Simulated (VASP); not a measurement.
# CdS (P6_3/mmc) in VASP: notebook

The runs below take CdS through single point, with PBE.

Program: VASP 6.6.1. These are calculated values, not measurements. Logs are shortened: lines on timing, memory, paths and dates and some standing lists are left out, and cuts for length are marked.

## 1. The cell of the first run

The structure is hexagonal, space group P6_3/mmc (No. 194). Conventional cell: a = 4.409 Å, b = 4.409 Å, c = 5.748 Å, α = 90.00°, β = 90.00°, γ = 120.00°. Within 3.4 Å of Cd (site symmetry -6m2) lie 5 S at 2.55 to 2.87 Å. Within 3.4 Å of S (site symmetry -6m2) lie 5 Cd at 2.55 to 2.87 Å.

## 2. Single point, PBE

The input, INCAR:

```
SYSTEM = CdS
ALGO = Normal
EDIFF = 1E-6
ENCUT = 500
GGA = PE
GGA_COMPAT = .FALSE.
ISIF = 2
ISMEAR = 0
LASPH = .TRUE.
LCHARG = .FALSE.
LREAL = .FALSE.
LWAVE = .FALSE.
NBANDS = 26
NELM = 120
PREC = Accurate
SIGMA = 0.01
```

The input, KPOINTS:

```
k-points
0
G
  6 6 2
  0 0 0
```

The input, POSCAR:

```
CdS
1.0
    4.4085295975      0.0000000000      0.0000000000
   -2.2042647988      3.8178986248      0.0000000000
    0.0000000000      0.0000000000      5.7481181164
Cd S
2 2
Direct
    0.3333333333      0.6666666667      0.2500000000
    0.6666666667      0.3333333333      0.7500000000
    0.6666666667      0.3333333333      0.2500000000
    0.3333333333      0.6666666667      0.7500000000
```

Potentials or basis: VASP PAW PBE potentials, release 64 (Cd, S).

Run with:

```console
$ cat potpaw_PBE.64/Cd/POTCAR potpaw_PBE.64/S/POTCAR > POTCAR
$ mpirun -np 1 vasp_std > vasp.out
```

OUTCAR:

```text
SYSTEM = CdS
   EDIFF = 1E-6
   ENCUT = 500
   GGA = PE
   ISIF = 2
   ISMEAR = 0
   LASPH = .TRUE.
   LREAL = .FALSE.
   NELM = 120
   PREC = Accurate

 ion  position               nearest neighbor table
   1  0.333  0.667  0.250-   3 2.55   3 2.55   3 2.55   4 2.87   4 2.87
   2  0.667  0.333  0.750-   4 2.55   4 2.55   4 2.55   3 2.87   3 2.87
   3  0.667  0.333  0.250-   1 2.55   1 2.55   1 2.55   2 2.87   2 2.87
   4  0.333  0.667  0.750-   2 2.55   2 2.55   2 2.55   1 2.87   1 2.87

  LATTYP: Found a hexagonal cell.
 ALAT       =     4.4085295975
 C/A-ratio  =     1.3038628843

  Lattice vectors:

 A1 = (   4.4085295975,   0.0000000000,   0.0000000000)
 A2 = (  -2.2042647988,   3.8178986248,   0.0000000000)
 A3 = (   0.0000000000,   0.0000000000,   5.7481181164)

Analysis of symmetry for initial positions (statically):
=====================================================================
 Subroutine PRICEL returns:
 Original cell was already a primitive cell.

 Routine SETGRP: Setting up the symmetry group for a
 hexagonal supercell.

 Subroutine GETGRP returns: Found 24 space group operations
 (whereof 12 operations were pure point group operations)
 out of a pool of 24 trial point group operations.

The static configuration has the point symmetry D_3d.
 The point group associated with its full space group is D_6h.

Analysis of symmetry for dynamics (positions and initial velocities):
=====================================================================
 Subroutine PRICEL returns:
 Original cell was already a primitive cell.

 Routine SETGRP: Setting up the symmetry group for a
 hexagonal supercell.

 Subroutine GETGRP returns: Found 24 space group operations
 (whereof 12 operations were pure point group operations)
 out of a pool of 24 trial point group operations.

The dynamic configuration has the point symmetry D_3d.
 The point group associated with its full space group is D_6h.

 Subroutine INISYM returns: Found 24 space group operations
 (whereof 12 operations are pure point group operations),
 and found     1 'primitive' translations

----------------------------------------------------------------------------------------

                                     Primitive cell

  volume of cell :      96.7484

  direct lattice vectors                    reciprocal lattice vectors
     4.408529598  0.000000000  0.000000000     0.226833001  0.130962094  0.000000000
    -2.204264799  3.817898625  0.000000000     0.000000000  0.261924189  0.000000000
     0.000000000  0.000000000  5.748118116     0.000000000  0.000000000  0.173969981

  length of vectors
     4.408529598  4.408529598  5.748118116     0.261924189  0.261924189  0.173969981

  position of ions in fractional coordinates (direct lattice)
     0.333333333  0.666666667  0.250000000
     0.666666667  0.333333333  0.750000000
     0.666666667  0.333333333  0.250000000
     0.333333333  0.666666667  0.750000000

  ion indices of the primitive-cell ions
   primitive index   ion index
                 1           1
                 2           2
                 3           3
                 4           4

----------------------------------------------------------------------------------------

 KPOINTS: k-points

Automatic generation of k-mesh.
 Grid dimensions read from file:
 generate k-points for:    6    6    2

 Generating k-lattice:

  Cartesian coordinates                     Fractional coordinates (reciprocal lattice)
     0.037805500  0.021827016  0.000000000     0.166666667  0.000000000  0.000000000
     0.000000000  0.043654031  0.000000000     0.000000000  0.166666667  0.000000000
     0.000000000  0.000000000  0.086984991     0.000000000  0.000000000  0.500000000

  Length of vectors
     0.043654031  0.043654031  0.086984991

  Shift w.r.t. Gamma in fractional coordinates (k-lattice)
     0.000000000  0.000000000  0.000000000

 Subroutine IBZKPT returns following result:
 ===========================================

 Found     14 irreducible k-points:

 Following reciprocal coordinates:
            Coordinates               Weight
  0.000000  0.000000  0.000000      1.000000
  0.166667  0.000000  0.000000      6.000000
  0.333333  0.000000  0.000000      6.000000
  0.500000  0.000000  0.000000      3.000000
  0.166667  0.166667  0.000000      6.000000
  0.333333  0.166667  0.000000     12.000000
  0.333333  0.333333  0.000000      2.000000
  0.000000  0.000000  0.500000      1.000000
  0.166667  0.000000  0.500000      6.000000
  0.333333  0.000000  0.500000      6.000000
  0.500000  0.000000  0.500000      3.000000
  0.166667  0.166667  0.500000      6.000000
  0.333333  0.166667  0.500000     12.000000
  0.333333  0.333333  0.500000      2.000000
   k-points           NKPTS =     14   k-points in BZ     NKDIM =     14   number of bands    NBANDS=     26
   number of dos      NEDOS =    301   number of ions     NIONS =      4
   total plane-waves  NPLWV =  43008
   dimension x,y,z NGX =    32 NGY =   32 NGZ =   42
   dimension x,y,z NGXF=    64 NGYF=   64 NGZF=   84
   ions per type =               2   2
   NGX,Y,Z   is equivalent  to a cutoff of  12.07, 12.07, 12.15 a.u.
   NGXF,Y,Z  is equivalent  to a cutoff of  24.13, 24.13, 24.29 a.u.
 SYSTEM =  CdS
   PREC   = accura    normal or accurate (medium, high low for compatibility)
   ISTART =      0    job   : 0-new  1-cont  2-samecut
   ICHARG =      2    charge: 1-file 2-atom 10-const
   ISPIN  =      1    spin polarized calculation?
   LNONCOLLINEAR =      F non collinear calculations
   LSORBIT =      F    spin-orbit coupling
   LASPH  =      T    aspherical Exc in radial PAW
   ENCUT  =  500.0 eV  36.75 Ry    6.06 a.u.   8.04  8.04 10.48*2*pi/ulx,y,z
   NELM   =    120;   NELMIN=  2; NELMDL= -5     # of ELM steps
   EDIFF  = 0.1E-05   stopping-criterion for ELM
   LREAL  =      F    real-space projection
   EDIFFG = 0.1E-04   stopping-criterion for IOM
   NSW    =      0    number of steps for IOM
   IBRION =     -1    ionic relax: 0-MD 1-quasi-New 2-CG
   NFREE  =      0    steps in history (QN), initial steepest desc. (CG)
   ISIF   =      2    stress and relaxation
   ISYM   =      2    0-nonsym 1-usesym 2-fastsym
   POTIM  = 0.5000    time-step for ionic-motion
   TEBEG  =    0.0;   TEEND  =   0.0 temperature during run
   PSTRESS=    0.0 pullay stress
   NELECT =      36.0000    total number of electrons
   NUPDOWN=      -1.0000    fix difference up-down
   EMIN   =  10.00;   EMAX   =-10.00  energy-range for DOS
   EFERMI =   0.00;   METHOD = LEGACY
   ISMEAR =     0;   SIGMA  =   0.01  broadening in eV -4-tet -1-fermi 0-gaus
   EFERMI_NEDOS =   21; number of points for ismear=-14 and -15
   IALGO  =     38    algorithm
   IMIX   =      4    mixing-type and parameters
     AMIX     =   0.40;   BMIX     =  1.00
     AMIX_MAG =   1.60;   BMIX_MAG =  1.00
  volume/ion in A,a.u.               =      24.19       163.22
  Fermi-wavevector in a.u.,A,eV,Ry     =   1.177500  2.225153 18.864575  1.386507
  Thomas-Fermi vector in A             =   2.313846
   LORBIT       =      0    0 simple, 1 ext, 2 COOP (PROOUT), +10 PAW based schemes
   GGA     = PE    functional components
   LHFCALC =     F    Hartree Fock is set to
   AEXX    =    0.0000 exact exchange contribution
   IVDW    =     0    specifies the selected vdW correction
   LEPSILON=     F    determine dielectric tensor
   LRPA    =     F    only Hartree local field effects (RPA)
 non-spin polarized calculation
 Gauss-broadening in eV      SIGMA  =   0.01
  energy-cutoff  :      500.00
  volume of cell :       96.75
 maximum number of plane-waves:      2502
   NGX = 17   NGY = 17   NGZ = 21

 number of electron      35.9999998 magnetization

 Free energy of the ion-electron system (eV)
  ---------------------------------------------------
  ext. energy  EPLUGINS =         0.00000000
  ---------------------------------------------------
  free energy    TOTEN  =       -11.90698793 eV

  energy without entropy =      -11.90698793  energy(sigma->0) =      -11.90698793

 E-fermi :   1.6421     XC(G=0):  -9.2940

 val. band max:        1.5747357852   @ k =   0.3333   0.3333   0.5000
 cond. band min:       2.5621550752   @ k =   0.0000   0.0000   0.0000
 fundamental gap:      0.9874192900
 Fermi energy:         1.6420984201

 k-point     1 :       0.0000    0.0000    0.0000
  band No.  band energies     occupation
      1     -10.8485      2.00000
      2     -10.1536      2.00000
      3      -6.2307      2.00000
      4      -6.2307      2.00000
      5      -6.2176      2.00000
      6      -6.2176      2.00000
[... 18 lines left out ...]
     25      10.5071      0.00000
     26      10.7012      0.00000

 k-point     2 :       0.1667    0.0000    0.0000
  band No.  band energies     occupation
      1     -10.7508      2.00000
      2     -10.1327      2.00000
      3      -6.1847      2.00000
      4      -6.1805      2.00000
      5      -6.1691      2.00000
      6      -6.1571      2.00000
[... 18 lines left out ...]
     25       9.4156      0.00000
     26      10.3130      0.00000

 k-point     3 :       0.3333    0.0000    0.0000
  band No.  band energies     occupation
      1     -10.5261      2.00000
      2     -10.1166      2.00000
      3      -6.0749      2.00000
      4      -6.0561      2.00000
      5      -6.0270      2.00000
      6      -5.9878      2.00000
[... 18 lines left out ...]
     25       9.9144      0.00000
     26      10.0999      0.00000

 k-point     4 :       0.5000    0.0000    0.0000
  band No.  band energies     occupation
      1     -10.3775      2.00000
      2     -10.1431      2.00000
      3      -6.0193      2.00000
      4      -5.9661      2.00000
      5      -5.9564      2.00000
      6      -5.9537      2.00000
[... 18 lines left out ...]
     25      10.1528      0.00000
     26      11.6200      0.00000

 k-point     5 :       0.1667    0.1667    0.0000
  band No.  band energies     occupation
      1     -10.5880      2.00000
      2     -10.1156      2.00000
      3      -6.1327      2.00000
      4      -6.0989      2.00000
      5      -6.0490      2.00000
      6      -6.0312      2.00000
[... 18 lines left out ...]
     25       9.3719      0.00000
     26      10.3717      0.00000

 k-point     6 :       0.3333    0.1667    0.0000
  band No.  band energies     occupation
      1     -10.3793      2.00000
      2     -10.1425      2.00000
      3      -6.0427      2.00000
      4      -5.9927      2.00000
      5      -5.9704      2.00000
      6      -5.9304      2.00000
[... 18 lines left out ...]
     25      10.0890      0.00000
     26      11.1378      0.00000

 k-point     7 :       0.3333    0.3333    0.0000
  band No.  band energies     occupation
      1     -10.2309      2.00000
      2     -10.2309      2.00000
      3      -6.0073      2.00000
      4      -5.9849      2.00000
      5      -5.9299      2.00000
      6      -5.9299      2.00000
[... 18 lines left out ...]
     25       9.5299      0.00000
     26       9.5299      0.00000

 k-point     8 :       0.0000    0.0000    0.5000
  band No.  band energies     occupation
      1     -10.4426      2.00000
      2     -10.4426      2.00000
      3      -6.2611      2.00000
      4      -6.2611      2.00000
      5      -6.2611      2.00000
      6      -6.2611      2.00000
[... 18 lines left out ...]
     25       7.9861      0.00000
     26       7.9861      0.00000

 k-point     9 :       0.1667    0.0000    0.5000
  band No.  band energies     occupation
      1     -10.3763      2.00000
      2     -10.3763      2.00000
      3      -6.2135      2.00000
      4      -6.2135      2.00000
      5      -6.2061      2.00000
      6      -6.2061      2.00000
[... 18 lines left out ...]
     25       8.3107      0.00000
     26       8.3107      0.00000

 k-point    10 :       0.3333    0.0000    0.5000
  band No.  band energies     occupation
      1     -10.2418      2.00000
      2     -10.2418      2.00000
      3      -6.0986      2.00000
      4      -6.0986      2.00000
      5      -6.0873      2.00000
      6      -6.0873      2.00000
[... 18 lines left out ...]
     25       9.4002      0.00000
     26       9.4002      0.00000

 k-point    11 :       0.5000    0.0000    0.5000
  band No.  band energies     occupation
      1     -10.1736      2.00000
      2     -10.1736      2.00000
      3      -6.1012      2.00000
      4      -6.1012      2.00000
      5      -6.0216      2.00000
      6      -6.0216      2.00000
[... 18 lines left out ...]
     25      10.2441      0.00000
     26      10.2441      0.00000

 k-point    12 :       0.1667    0.1667    0.5000
  band No.  band energies     occupation
      1     -10.2758      2.00000
      2     -10.2758      2.00000
      3      -6.1469      2.00000
      4      -6.1469      2.00000
      5      -6.0989      2.00000
      6      -6.0989      2.00000
[... 18 lines left out ...]
     25       9.1501      0.00000
     26       9.1501      0.00000

 k-point    13 :       0.3333    0.1667    0.5000
  band No.  band energies     occupation
      1     -10.1742      2.00000
      2     -10.1742      2.00000
      3      -6.1046      2.00000
      4      -6.1046      2.00000
      5      -6.0289      2.00000
      6      -6.0289      2.00000
[... 18 lines left out ...]
     25       9.8762      0.00000
     26       9.8762      0.00000

 k-point    14 :       0.3333    0.3333    0.5000
  band No.  band energies     occupation
      1     -10.1407      2.00000
      2     -10.1407      2.00000
      3      -6.1150      2.00000
      4      -6.1150      2.00000
      5      -5.9798      2.00000
      6      -5.9798      2.00000
[... 18 lines left out ...]
     25       9.3693      0.00000
     26       9.3693      0.00000

------------------------ aborting loop because EDIFF is reached ----------------------------------------

  FORCE on cell =-STRESS in cart. coord.  units (eV):
  Direction    XX          YY          ZZ          XY          YZ          ZX
  --------------------------------------------------------------------------------------
  -------------------------------------------------------------------------------------
  Total        1.2723119      1.2723119      0.8964732     -0.0000000      0.0000000     -0.0000000
  in kB       21.0697961     21.0697961     14.8458159     -0.0000000      0.0000000     -0.0000000
  external PRESSURE =      18.9951360 kB  Pullay stress =       0.0000000 kB

 VOLUME and BASIS-vectors are now :
 -----------------------------------------------------------------------------
  energy-cutoff  :      500.00
  volume of cell :       96.75
      direct lattice vectors                 reciprocal lattice vectors
     4.408529598  0.000000000  0.000000000     0.226833001  0.130962094  0.000000000
    -2.204264799  3.817898625  0.000000000     0.000000000  0.261924189  0.000000000
     0.000000000  0.000000000  5.748118116     0.000000000  0.000000000  0.173969981

 POSITION                                       TOTAL-FORCE (eV/Angst)
 -----------------------------------------------------------------------------------
     -0.00000      2.54527      1.43703        -0.000000     -0.000000      0.000000
      2.20426      1.27263      4.31109         0.000000     -0.000000      0.000000
      2.20426      1.27263      1.43703         0.000000      0.000000     -0.000000
     -0.00000      2.54527      4.31109        -0.000000     -0.000000     -0.000000
 -----------------------------------------------------------------------------------
    total drift:                               -0.000000     -0.000000     -0.000000

  FREE ENERGIE OF THE ION-ELECTRON SYSTEM (eV)
  ---------------------------------------------------
  free  energy   TOTEN  =       -11.9069879287 eV

  energy  without entropy=      -11.9069879287  energy(sigma->0) =      -11.90698793
```

Run time: 27 s. Hardware: 1 thread of AMD EPYC 7R43 (Zen 3), shared host; peak memory 0.17 GiB.

What came out:

```yaml
Free_energy: -11.9070 eV
Pressure: 1.9 GPa
Band_gap_on_the_k_mesh: 0.99 eV (least direct gap 1.26 eV)
```

Stress tensor (GPa, compression positive):
```
2.11 0.00 0.00
0.00 2.11 0.00
0.00 0.00 1.48
```

Levels at points of the mesh, in eV from the valence-band top:
```tsv
k point	band 15	band 16	band 17	band 18	band 19	band 20	band 21	band 22
(0.00, 0.00, 0.00)	-1.23	-0.34	-0.27	-0.27	0.99	1.08	5.67	5.67
(0.50, 0.00, 0.00)	-2.45	-2.42	-1.32	-1.10	2.51	3.75	6.19	6.79
(0.00, 0.00, 0.50)	-0.72	-0.72	-0.72	-0.72	2.89	2.89	5.80	5.80
(0.50, 0.00, 0.50)	-1.78	-1.78	-0.38	-0.38	3.83	3.83	5.11	5.11
```

Caveat: the k points lie up to 0.55 Å⁻¹ apart. A k mesh can miss the band edges.

## 3. Single point, PBE

The input, INCAR:

```
PREC = Accurate ; ENCUT = 500
EDIFF = 1E-6 ; ISMEAR = 0
SIGMA = 0.01 ; LREAL = F
LASPH = T ; NELM = 120
ALGO = Normal ; ISIF = 2
LWAVE = F ; LCHARG = T
GGA = PE ; LELF = T
LVHAR = T ; NBANDS = 26
GGA_COMPAT = F
```

The input, KPOINTS:

```
Automatic mesh
0
Gamma
  6 6 2
```

POSCAR is that of step 2.

Potentials or basis: VASP PAW PBE potentials, release 64 (Cd, S).

Run with:

```console
$ cat potpaw_PBE.64/Cd/POTCAR potpaw_PBE.64/S/POTCAR > POTCAR
$ mpirun -np 1 vasp_std > vasp.out
```

It took 30 s on 1 thread of AMD EPYC 7R43 (Zen 3), shared host; peak memory 0.16 GiB.

It converged, with:

| Item | Value |
| --- | --- |
| Free energy | -11.9070 eV |
| Pressure | 1.9 GPa |
| Band gap on the k mesh | 0.99 eV (least direct gap 1.26 eV) |

Stress tensor (GPa, compression positive):
```
2.11 0.00 0.00
0.00 2.11 0.00
0.00 0.00 1.48
```

Levels at points of the mesh, in eV from the valence-band top:
```csv
k point,band 14,band 15,band 16,band 17,band 18,band 19,band 20,band 21,band 22,band 23
"(0.00, 0.00, 0.00)",-1.23,-1.23,-0.34,-0.27,-0.27,0.99,1.08,5.67,5.67,7.11
"(0.50, 0.00, 0.00)",-3.35,-2.45,-2.42,-1.32,-1.10,2.51,3.75,6.19,6.79,8.07
"(0.00, 0.00, 0.50)",-2.19,-0.72,-0.72,-0.72,-0.72,2.89,2.89,5.80,5.80,5.80
"(0.50, 0.00, 0.50)",-4.36,-1.78,-1.78,-0.38,-0.38,3.83,3.83,5.11,5.11,7.55
```

Caveat: the k points lie up to 0.55 Å⁻¹ apart. A k mesh can miss the band edges.
